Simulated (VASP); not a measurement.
# YB (P6_3/mmc) in VASP: a series of runs

YB is run at these levels: PBE; tasks: single point, relaxation of cell and atoms.

Program: VASP 6.6.1. These are calculated values, not measurements. Logs are shortened: lines on timing, memory, paths and dates and some standing lists are left out, and cuts for length are marked.

## Step 1: The cell of the first run

Symmetry: P6_3/mmc, No. 194, hexagonal system. The conventional cell has a = 3.377 Å, b = 3.377 Å, c = 8.985 Å, α = 90.00°, β = 90.00°, γ = 120.00°. Y (site symmetry -6m2) has 3 B at 1.95 Å within 2.6 Å. Within 2.6 Å of B (site symmetry -6m2) lie 3 Y at 1.95 Å.

## Step 2: Single point, PBE

The input, INCAR:

```
PREC     = Accurate       # precision mode
ENCUT    = 500            # plane-wave cutoff, eV
EDIFF    = 1E-6           # SCF threshold, eV
ISMEAR   = 0              # smearing method
SIGMA    = 0.1            # smearing width, eV
LREAL    = False          # projectors in reciprocal space
LASPH    = True           # aspherical terms in the spheres
NELM     = 120            # most SCF steps
ALGO     = Normal         # electronic algorithm
ISIF     = 2              # what is computed and relaxed
LWAVE    = False          # write WAVECAR
LCHARG   = False          # write CHGCAR
GGA      = PE             # functional
NBANDS   = 22             # bands
GGA_COMPAT= False
```

The input, KPOINTS:

```
Automatic mesh
0
Gamma
  6 6 2
```

The input, POSCAR:

```
YB
1.0
    3.3773422986      0.0000000000      0.0000000000
   -1.6886711493      2.9248642278      0.0000000000
    0.0000000000      0.0000000000      8.9845155958
Y B
2 2
Direct
    0.3333333333      0.6666666667      0.2500000000
    0.6666666667      0.3333333333      0.7500000000
    0.3333333333      0.6666666667      0.7500000000
    0.6666666667      0.3333333333      0.2500000000
```

Potentials or basis: VASP PAW PBE potentials, release 64 (Y_sv, B).

The run is started by

```console
$ cat potpaw_PBE.64/Y_sv/POTCAR potpaw_PBE.64/B/POTCAR > POTCAR
$ mpirun -np 1 vasp_std > vasp.out
```

OUTCAR:

```text
PREC = Accurate
   ENCUT = 500
   EDIFF = 1E-6
   ISMEAR = 0
   LREAL = False
   LASPH = True
   NELM = 120
   ISIF = 2
   GGA = PE

 ion  position               nearest neighbor table
   1  0.333  0.667  0.250-   4 1.95   4 1.95   4 1.95
   2  0.667  0.333  0.750-   3 1.95   3 1.95   3 1.95
   3  0.333  0.667  0.750-   2 1.95   2 1.95   2 1.95
   4  0.667  0.333  0.250-   1 1.95   1 1.95   1 1.95

  LATTYP: Found a hexagonal cell.
 ALAT       =     3.3773422986
 C/A-ratio  =     2.6602324554

  Lattice vectors:

 A1 = (   3.3773422986,   0.0000000000,   0.0000000000)
 A2 = (  -1.6886711493,   2.9248642278,   0.0000000000)
 A3 = (   0.0000000000,   0.0000000000,   8.9845155958)

Analysis of symmetry for initial positions (statically):
=====================================================================
 Subroutine PRICEL returns:
 Original cell was already a primitive cell.

 Routine SETGRP: Setting up the symmetry group for a
 hexagonal supercell.

 Subroutine GETGRP returns: Found 24 space group operations
 (whereof 12 operations were pure point group operations)
 out of a pool of 24 trial point group operations.

The static configuration has the point symmetry D_3d.
 The point group associated with its full space group is D_6h.

Analysis of symmetry for dynamics (positions and initial velocities):
=====================================================================
 Subroutine PRICEL returns:
 Original cell was already a primitive cell.

 Routine SETGRP: Setting up the symmetry group for a
 hexagonal supercell.

 Subroutine GETGRP returns: Found 24 space group operations
 (whereof 12 operations were pure point group operations)
 out of a pool of 24 trial point group operations.

The dynamic configuration has the point symmetry D_3d.
 The point group associated with its full space group is D_6h.

 Subroutine INISYM returns: Found 24 space group operations
 (whereof 12 operations are pure point group operations),
 and found     1 'primitive' translations

----------------------------------------------------------------------------------------

                                     Primitive cell

  volume of cell :      88.7514

  direct lattice vectors                    reciprocal lattice vectors
     3.377342299  0.000000000  0.000000000     0.296090805  0.170948106  0.000000000
    -1.688671149  2.924864228  0.000000000     0.000000000  0.341896212  0.000000000
     0.000000000  0.000000000  8.984515596     0.000000000  0.000000000  0.111302606

  length of vectors
     3.377342299  3.377342299  8.984515596     0.341896212  0.341896212  0.111302606

  position of ions in fractional coordinates (direct lattice)
     0.333333333  0.666666667  0.250000000
     0.666666667  0.333333333  0.750000000
     0.333333333  0.666666667  0.750000000
     0.666666667  0.333333333  0.250000000

  ion indices of the primitive-cell ions
   primitive index   ion index
                 1           1
                 2           2
                 3           3
                 4           4

----------------------------------------------------------------------------------------

 KPOINTS: Automatic mesh

Automatic generation of k-mesh.
 Grid dimensions read from file:
 generate k-points for:    6    6    2

 Generating k-lattice:

  Cartesian coordinates                     Fractional coordinates (reciprocal lattice)
     0.049348468  0.028491351  0.000000000     0.166666667  0.000000000  0.000000000
     0.000000000  0.056982702  0.000000000     0.000000000  0.166666667  0.000000000
     0.000000000  0.000000000  0.055651303     0.000000000  0.000000000  0.500000000

  Length of vectors
     0.056982702  0.056982702  0.055651303

  Shift w.r.t. Gamma in fractional coordinates (k-lattice)
     0.000000000  0.000000000  0.000000000

 Subroutine IBZKPT returns following result:
 ===========================================

 Found     14 irreducible k-points:

 Following reciprocal coordinates:
            Coordinates               Weight
  0.000000  0.000000  0.000000      1.000000
  0.166667  0.000000  0.000000      6.000000
  0.333333  0.000000  0.000000      6.000000
  0.500000  0.000000  0.000000      3.000000
  0.166667  0.166667  0.000000      6.000000
  0.333333  0.166667  0.000000     12.000000
  0.333333  0.333333  0.000000      2.000000
  0.000000  0.000000  0.500000      1.000000
  0.166667  0.000000  0.500000      6.000000
  0.333333  0.000000  0.500000      6.000000
  0.500000  0.000000  0.500000      3.000000
  0.166667  0.166667  0.500000      6.000000
  0.333333  0.166667  0.500000     12.000000
  0.333333  0.333333  0.500000      2.000000
   k-points           NKPTS =     14   k-points in BZ     NKDIM =     14   number of bands    NBANDS=     22
   number of dos      NEDOS =    301   number of ions     NIONS =      4
   total plane-waves  NPLWV =  54880
   dimension x,y,z NGX =    28 NGY =   28 NGZ =   70
   dimension x,y,z NGXF=    56 NGYF=   56 NGZF=  140
   ions per type =               2   2
   NGX,Y,Z   is equivalent  to a cutoff of  13.78, 13.78, 12.95 a.u.
   NGXF,Y,Z  is equivalent  to a cutoff of  27.57, 27.57, 25.91 a.u.
 SYSTEM =  unknown system
   PREC   = accura    normal or accurate (medium, high low for compatibility)
   ISTART =      0    job   : 0-new  1-cont  2-samecut
   ICHARG =      2    charge: 1-file 2-atom 10-const
   ISPIN  =      1    spin polarized calculation?
   LNONCOLLINEAR =      F non collinear calculations
   LSORBIT =      F    spin-orbit coupling
   LASPH  =      T    aspherical Exc in radial PAW
   ENCUT  =  500.0 eV  36.75 Ry    6.06 a.u.   6.16  6.16 16.38*2*pi/ulx,y,z
   NELM   =    120;   NELMIN=  2; NELMDL= -5     # of ELM steps
   EDIFF  = 0.1E-05   stopping-criterion for ELM
   LREAL  =      F    real-space projection
   EDIFFG = 0.1E-04   stopping-criterion for IOM
   NSW    =      0    number of steps for IOM
   IBRION =     -1    ionic relax: 0-MD 1-quasi-New 2-CG
   NFREE  =      0    steps in history (QN), initial steepest desc. (CG)
   ISIF   =      2    stress and relaxation
   ISYM   =      2    0-nonsym 1-usesym 2-fastsym
   POTIM  = 0.5000    time-step for ionic-motion
   TEBEG  =    0.0;   TEEND  =   0.0 temperature during run
   PSTRESS=    0.0 pullay stress
   NELECT =      28.0000    total number of electrons
   NUPDOWN=      -1.0000    fix difference up-down
   EMIN   =  10.00;   EMAX   =-10.00  energy-range for DOS
   EFERMI =   0.00;   METHOD = LEGACY
   ISMEAR =     0;   SIGMA  =   0.10  broadening in eV -4-tet -1-fermi 0-gaus
   EFERMI_NEDOS =   21; number of points for ismear=-14 and -15
   IALGO  =     38    algorithm
   IMIX   =      4    mixing-type and parameters
     AMIX     =   0.40;   BMIX     =  1.00
     AMIX_MAG =   1.60;   BMIX_MAG =  1.00
  volume/ion in A,a.u.               =      22.19       149.73
  Fermi-wavevector in a.u.,A,eV,Ry     =   1.114472  2.106046 16.899076  1.242047
  Thomas-Fermi vector in A             =   2.251067
   LORBIT       =      0    0 simple, 1 ext, 2 COOP (PROOUT), +10 PAW based schemes
   GGA     = PE    functional components
   LHFCALC =     F    Hartree Fock is set to
   AEXX    =    0.0000 exact exchange contribution
   IVDW    =     0    specifies the selected vdW correction
   LEPSILON=     F    determine dielectric tensor
   LRPA    =     F    only Hartree local field effects (RPA)
 non-spin polarized calculation
 Gauss-broadening in eV      SIGMA  =   0.10
  energy-cutoff  :      500.00
  volume of cell :       88.75
 maximum number of plane-waves:      2289
 NGX is ok and might be reduce to    28

 number of electron      28.0000000 magnetization

 Free energy of the ion-electron system (eV)
  ---------------------------------------------------
  ext. energy  EPLUGINS =         0.00000000
  ---------------------------------------------------
  free energy    TOTEN  =       -14.51422949 eV

  energy without entropy =      -14.51012214  energy(sigma->0) =      -14.51217581

 E-fermi :   1.1282     XC(G=0):  -8.6727

 val. band max:        1.0224629114   @ k =   0.3333   0.1667   0.0000
 cond. band min:       1.5912300574   @ k =   0.0000   0.0000   0.0000
 fundamental gap:      0.5687671460
 Fermi energy:         1.1281953481

 k-point     1 :       0.0000    0.0000    0.0000
  band No.  band energies     occupation
      1     -39.3899      2.00000
      2     -39.3891      2.00000
      3     -19.5135      2.00000
      4     -19.4857      2.00000
      5     -19.4745      2.00000
      6     -19.4745      2.00000
[... 14 lines left out ...]
     21       7.2284      0.00000
     22       7.2284      0.00000

 k-point     2 :       0.1667    0.0000    0.0000
  band No.  band energies     occupation
      1     -39.3622      2.00000
      2     -39.3616      2.00000
      3     -19.7674      2.00000
      4     -19.7668      2.00000
      5     -19.5567      2.00000
      6     -19.5556      2.00000
[... 14 lines left out ...]
     21       6.9566      0.00000
     22       7.7299      0.00000

 k-point     3 :       0.3333    0.0000    0.0000
  band No.  band energies     occupation
      1     -39.3062      2.00000
      2     -39.3058      2.00000
      3     -20.3070      2.00000
      4     -20.3055      2.00000
      5     -19.7153      2.00000
      6     -19.7139      2.00000
[... 14 lines left out ...]
     21       6.4587      0.00000
     22       7.4566      0.00000

 k-point     4 :       0.5000    0.0000    0.0000
  band No.  band energies     occupation
      1     -39.2778      2.00000
      2     -39.2776      2.00000
      3     -20.5576      2.00000
      4     -20.5558      2.00000
      5     -19.7920      2.00000
      6     -19.7904      2.00000
[... 14 lines left out ...]
     21       6.4274      0.00000
     22       6.8387      0.00000

 k-point     5 :       0.1667    0.1667    0.0000
  band No.  band energies     occupation
      1     -39.3203      2.00000
      2     -39.3198      2.00000
      3     -20.1285      2.00000
      4     -20.1279      2.00000
      5     -19.7304      2.00000
      6     -19.7294      2.00000
[... 14 lines left out ...]
     21       6.8187      0.00000
     22       9.1010      0.00000

 k-point     6 :       0.3333    0.1667    0.0000
  band No.  band energies     occupation
      1     -39.2778      2.00000
      2     -39.2776      2.00000
      3     -20.4378      2.00000
      4     -20.4363      2.00000
      5     -19.9317      2.00000
      6     -19.9302      2.00000
[... 14 lines left out ...]
     21       6.4367      0.00000
     22       6.9008      0.00000

 k-point     7 :       0.3333    0.3333    0.0000
  band No.  band energies     occupation
      1     -39.2635      2.00000
      2     -39.2635      2.00000
      3     -20.3167      2.00000
      4     -20.3167      2.00000
      5     -20.2346      2.00000
      6     -20.2316      2.00000
[... 74 lines left out ...]
      6     -19.7146      2.00000
[... 14 lines left out ...]
     21       7.1926      0.00000
     22       7.1926      0.00000

 k-point    11 :       0.5000    0.0000    0.5000
  band No.  band energies     occupation
      1     -39.2777      2.00000
      2     -39.2777      2.00000
      3     -20.5567      2.00000
      4     -20.5567      2.00000
      5     -19.7912      2.00000
      6     -19.7912      2.00000
[... 14 lines left out ...]
     21       6.0911      0.00000
     22       6.0911      0.00000

 k-point    12 :       0.1667    0.1667    0.5000
  band No.  band energies     occupation
      1     -39.3200      2.00000
      2     -39.3200      2.00000
      3     -20.1282      2.00000
      4     -20.1282      2.00000
      5     -19.7299      2.00000
      6     -19.7299      2.00000
[... 14 lines left out ...]
     21       8.4477      0.00000
     22       8.4477      0.00000

 k-point    13 :       0.3333    0.1667    0.5000
  band No.  band energies     occupation
      1     -39.2777      2.00000
      2     -39.2777      2.00000
      3     -20.4371      2.00000
      4     -20.4371      2.00000
      5     -19.9309      2.00000
      6     -19.9309      2.00000
[... 14 lines left out ...]
     21       6.6336      0.00000
     22       6.6336      0.00000

 k-point    14 :       0.3333    0.3333    0.5000
  band No.  band energies     occupation
      1     -39.2635      2.00000
      2     -39.2635      2.00000
      3     -20.3168      2.00000
      4     -20.3168      2.00000
      5     -20.2331      2.00000
      6     -20.2331      2.00000
[... 14 lines left out ...]
     21       6.3090      0.00000
     22       6.3090      0.00000

------------------------ aborting loop because EDIFF is reached ----------------------------------------

  FORCE on cell =-STRESS in cart. coord.  units (eV):
  Direction    XX          YY          ZZ          XY          YZ          ZX
  --------------------------------------------------------------------------------------
  -------------------------------------------------------------------------------------
  Total       34.5023038     34.5023038     -2.4001355      0.0000000      0.0000000      0.0000000
  in kB      622.8496436    622.8496436    -43.3282245      0.0000000      0.0000000      0.0000000
  external PRESSURE =     400.7903542 kB  Pullay stress =       0.0000000 kB

 VOLUME and BASIS-vectors are now :
 -----------------------------------------------------------------------------
  energy-cutoff  :      500.00
  volume of cell :       88.75
      direct lattice vectors                 reciprocal lattice vectors
     3.377342299  0.000000000  0.000000000     0.296090805  0.170948106  0.000000000
    -1.688671149  2.924864228  0.000000000     0.000000000  0.341896212  0.000000000
     0.000000000  0.000000000  8.984515596     0.000000000  0.000000000  0.111302606

 POSITION                                       TOTAL-FORCE (eV/Angst)
 -----------------------------------------------------------------------------------
     -0.00000      1.94991      2.24613        -0.000000      0.000000      0.000000
      1.68867      0.97495      6.73839         0.000000      0.000000      0.000000
     -0.00000      1.94991      6.73839        -0.000000      0.000000      0.000000
      1.68867      0.97495      2.24613         0.000000     -0.000000      0.000000
 -----------------------------------------------------------------------------------
    total drift:                                0.000000     -0.000000      0.000000

  FREE ENERGIE OF THE ION-ELECTRON SYSTEM (eV)
  ---------------------------------------------------
  free  energy   TOTEN  =       -14.5142294860 eV

  energy  without entropy=      -14.5101221418  energy(sigma->0) =      -14.51217581
```

Wall time 42 s (1 thread of Intel Xeon (Emerald Rapids), shared host); peak memory 0.23 GiB.

Results:

| Property | Result |
| --- | --- |
| Free energy | -14.5142 eV |
| Pressure | 40.1 GPa |
| Band gap on the k mesh | zero (bands 14 and 15 overlap by 1.64 eV) |

Caveat: the stress differs along the axes, from -4 to 62 GPa.

[end of part 1 of 2]

The gap in the log of VASP goes by the Fermi energy; the results here count the filled bands.